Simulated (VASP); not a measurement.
# ScTc3 (Fm-3m) in VASP: a series of runs, part 2 of 2

VASP 6.6.1.

## Step 3: Single point, LDA, non-collinear spin, zero start, spin-orbit coupling

INCAR

```
PREC = Accurate
ENCUT = 500
EDIFF = 1E-6
ISMEAR = -1
SIGMA = 0.15
LREAL = False
LASPH = True
NELM = 200
ALGO = Normal
ISIF = 2
LWAVE = False
LCHARG = False
MAGMOM = 0 0 0 0 0 0 0 0 0 0 0 0
LORBIT = 11
LSORBIT = True
GGA_COMPAT = False
LORBMOM = True
LMAXMIX = 4
NBANDS = 64
```

KPOINTS

```
regular mesh
0
Gamma
  6 6 6
```

POSCAR

```
ScTc3
1.0
    0.0000000000      3.1239850000      3.1239850000
    3.1239850000      0.0000000000      3.1239850000
    3.1239850000      3.1239850000      0.0000000000
Sc Tc
1 3
Direct
    0.0000000000      0.0000000000      0.0000000000
    0.2500000000      0.2500000000      0.2500000000
    0.7500000000      0.7500000000      0.7500000000
    0.5000000000      0.5000000000      0.5000000000
```

Potentials or basis: VASP PAW LDA potentials, release 64 (Sc_sv, Tc_pv).

The run is started by

```sh
> cat potpaw_LDA.64/Sc_sv/POTCAR potpaw_LDA.64/Tc_pv/POTCAR > POTCAR
> mpirun -np 1 vasp_ncl > vasp.out
```

OUTCAR:

```text
PREC = Accurate
   ENCUT = 500
   EDIFF = 1E-6
   ISMEAR = -1
   LREAL = False
   LASPH = True
   NELM = 200
   ISIF = 2
   LORBIT = 11
   LSORBIT = True

 ion  position               nearest neighbor table
   1  0.000  0.000  0.000-   2 2.71   3 2.71   3 2.71   3 2.71   3 2.71   2 2.71   2 2.71   2 2.71
                             4 3.12   4 3.12   4 3.12   4 3.12   4 3.12   4 3.12
   2  0.250  0.250  0.250-   1 2.71   4 2.71   1 2.71   1 2.71   1 2.71   4 2.71   4 2.71   4 2.71
                             3 3.12   3 3.12   3 3.12   3 3.12   3 3.12   3 3.12
   3  0.750  0.750  0.750-   1 2.71   4 2.71   4 2.71   4 2.71   4 2.71   1 2.71   1 2.71   1 2.71
                             2 3.12   2 3.12   2 3.12   2 3.12   2 3.12   2 3.12
   4  0.500  0.500  0.500-   2 2.71   3 2.71   2 2.71   2 2.71   2 2.71   3 2.71   3 2.71   3 2.71
                             1 3.12   1 3.12   1 3.12   1 3.12   1 3.12   1 3.12

  LATTYP: Found a face centered cubic cell.
 ALAT       =     6.2479700000

  Lattice vectors:

 A1 = (   0.0000000000,   3.1239850000,   3.1239850000)
 A2 = (   3.1239850000,   0.0000000000,   3.1239850000)
 A3 = (   3.1239850000,   3.1239850000,   0.0000000000)

Analysis of symmetry for initial positions (statically):
=====================================================================
 Subroutine PRICEL returns:
 Original cell was already a primitive cell.

 Routine SETGRP: Setting up the symmetry group for a
 face centered cubic supercell.

 Subroutine GETGRP returns: Found 48 space group operations
 (whereof 48 operations were pure point group operations)
 out of a pool of 48 trial point group operations.

The static configuration has the point symmetry O_h .

Analysis of symmetry for dynamics (positions and initial velocities):
=====================================================================
 Subroutine PRICEL returns:
 Original cell was already a primitive cell.

 Routine SETGRP: Setting up the symmetry group for a
 face centered cubic supercell.

 Subroutine GETGRP returns: Found 48 space group operations
 (whereof 48 operations were pure point group operations)
 out of a pool of 48 trial point group operations.

[... 1258 lines left out ...]
  3         0.000  -0.000  -0.000
  4         0.000  -0.000  -0.000
 ----------------------------------------
           -0.000  -0.000  -0.000

 orbital moment (z)

 # of ion     p       d       tot
 ----------------------------------------
  1         0.000  -0.000  -0.000
  2         0.000   0.000   0.000
  3        -0.000   0.000  -0.000
  4         0.000   0.000   0.000
 ----------------------------------------
           -0.000  -0.000  -0.000

 Spin-Orbit-Coupling matrix elements

 Ion:    1  E_soc:     -0.0079283
 l=   1
     0.0000000    -0.0012431    -0.0012431
    -0.0012431     0.0000000    -0.0012431
    -0.0012431    -0.0012431     0.0000000
 l=   2
     0.0000000    -0.0000300     0.0000000    -0.0000300    -0.0000483
    -0.0000300     0.0000000    -0.0000362    -0.0000300    -0.0000121
     0.0000000    -0.0000362     0.0000000    -0.0000362     0.0000000
    -0.0000300    -0.0000300    -0.0000362     0.0000000    -0.0000121
    -0.0000483    -0.0000121     0.0000000    -0.0000121     0.0000000
 l=   3
     0.0000000     0.0000000     0.0000000     0.0000000     0.0000000     0.0000000     0.0000000
     0.0000000     0.0000000     0.0000000     0.0000000     0.0000000     0.0000000     0.0000000
     0.0000000     0.0000000     0.0000000     0.0000000     0.0000000     0.0000000     0.0000000
     0.0000000     0.0000000     0.0000000     0.0000000     0.0000000     0.0000000     0.0000000
[... 49 lines left out ...]
 l=   2
     0.0000000    -0.0014395     0.0000000    -0.0014395    -0.0052471
    -0.0014395     0.0000000    -0.0039353    -0.0014395    -0.0013118
     0.0000000    -0.0039353     0.0000000    -0.0039353     0.0000000
    -0.0014395    -0.0014395    -0.0039353     0.0000000    -0.0013118
    -0.0052471    -0.0013118     0.0000000    -0.0013118     0.0000000
 l=   3
     0.0000000     0.0000000     0.0000000     0.0000000     0.0000000     0.0000000     0.0000000
     0.0000000     0.0000000     0.0000000     0.0000000     0.0000000     0.0000000     0.0000000
     0.0000000     0.0000000     0.0000000     0.0000000     0.0000000     0.0000000     0.0000000
     0.0000000     0.0000000     0.0000000     0.0000000     0.0000000     0.0000000     0.0000000
     0.0000000     0.0000000     0.0000000     0.0000000     0.0000000     0.0000000     0.0000000
     0.0000000     0.0000000     0.0000000     0.0000000     0.0000000     0.0000000     0.0000000
     0.0000000     0.0000000     0.0000000     0.0000000     0.0000000     0.0000000     0.0000000

 total charge

# of ion       s       p       d       tot
------------------------------------------
    1        2.295   6.236   1.357   9.888
    2        0.455   6.387   5.183  12.025
    3        0.455   6.387   5.183  12.025
    4        0.475   6.501   4.955  11.932
--------------------------------------------------
tot          3.680  25.512  16.678  45.871

 magnetization (x)

# of ion       s       p       d       tot
------------------------------------------
    1        0.000  -0.000   0.000   0.000
    2       -0.000   0.000   0.000  -0.000
    3        0.000   0.000   0.000   0.000
    4       -0.000  -0.000  -0.000  -0.000
--------------------------------------------------
tot          0.000  -0.000   0.000  -0.000

 magnetization (y)

# of ion       s       p       d       tot
------------------------------------------
    1        0.000   0.000   0.000   0.000
    2       -0.000   0.000   0.000  -0.000
    3        0.000   0.000   0.000   0.000
    4        0.000   0.000   0.000   0.000
--------------------------------------------------
tot         -0.000   0.000   0.000  -0.000

 magnetization (z)

# of ion       s       p       d       tot
------------------------------------------
    1       -0.000   0.000   0.000   0.000
    2       -0.000   0.000   0.000   0.000
    3        0.000   0.000   0.000   0.000
    4       -0.000  -0.000   0.000   0.000
--------------------------------------------------
tot         -0.000   0.000   0.000   0.000
```

OSZICAR:

```text
N       E                     dE             d eps       ncg     rms          rms(c)
DAV:   1     0.881992277680E+03    0.88199E+03   -0.24379E+04  2048   0.170E+03
DAV:   2     0.383050687354E+02   -0.84369E+03   -0.82649E+03  2128   0.599E+02
DAV:   3    -0.407782856569E+02   -0.79083E+02   -0.74173E+02  2976   0.205E+02
DAV:   4    -0.457326674248E+02   -0.49544E+01   -0.47335E+01  3384   0.589E+01
DAV:   5    -0.458651309059E+02   -0.13246E+00   -0.13014E+00  3320   0.948E+00    0.258E+01
DAV:   6    -0.437798717354E+02    0.20853E+01   -0.95942E+00  2456   0.279E+01    0.102E+01
DAV:   7    -0.436543196922E+02    0.12555E+00   -0.70288E+00  2896   0.251E+01    0.850E+00
DAV:   8    -0.427405389003E+02    0.91378E+00   -0.16784E+00  2752   0.124E+01    0.215E+00
DAV:   9    -0.427207741665E+02    0.19765E-01   -0.21967E-01  3160   0.395E+00    0.879E-01
DAV:  10    -0.427132262137E+02    0.75480E-02   -0.12403E-02  2872   0.938E-01    0.160E-01
DAV:  11    -0.427130857420E+02    0.14047E-03   -0.10959E-03  3112   0.319E-01    0.647E-02
DAV:  12    -0.427130730690E+02    0.12673E-04   -0.82241E-05  2680   0.829E-02    0.368E-02
DAV:  13    -0.427130745997E+02   -0.15307E-05   -0.13628E-05  3208   0.347E-02    0.150E-02
DAV:  14    -0.427130738347E+02    0.76499E-06   -0.42848E-06  2744   0.188E-02
   1 F= -.42713074E+02 E0= -.42611688E+02  d E =-.202772E+00  mag=    -0.0000    -0.0000    -0.0000
```

stdout:

```text
POSCAR found type information on POSCAR ScTc
 POSCAR found :  2 types and       4 ions
 scaLAPACK will be used
 LDA part: xc-table for (Slater(with rela. corr.)+CA(PZ))
 , standard interpolation
 POSCAR, INCAR and KPOINTS ok, starting setup
 FFT: planning ... GRIDC
 FFT: planning ... GRID_SOFT
 FFT: planning ... GRID
 WAVECAR not read
 entering main loop
```

Run time: 2.1 min. Hardware: 1 thread of Intel Xeon (Emerald Rapids), shared host; peak memory 0.3 GiB.

Results:

```yaml
Free_energy: -42.7131 eV
Pressure: -9.9 GPa
Net_moment: 0.00 μB per cell
Valence_electrons_inside_the_program's_atomic_spheres: Sc 9.89; Tc 12.03, 11.93 (each value once)
```

Moments on the atoms (μB; x, y, z):
```
Sc  0.00 0.00 0.00
Tc  0.00 0.00 0.00
Tc  0.00 0.00 0.00
Tc  0.00 0.00 0.00
```

Caveat: the cell stands under tension.
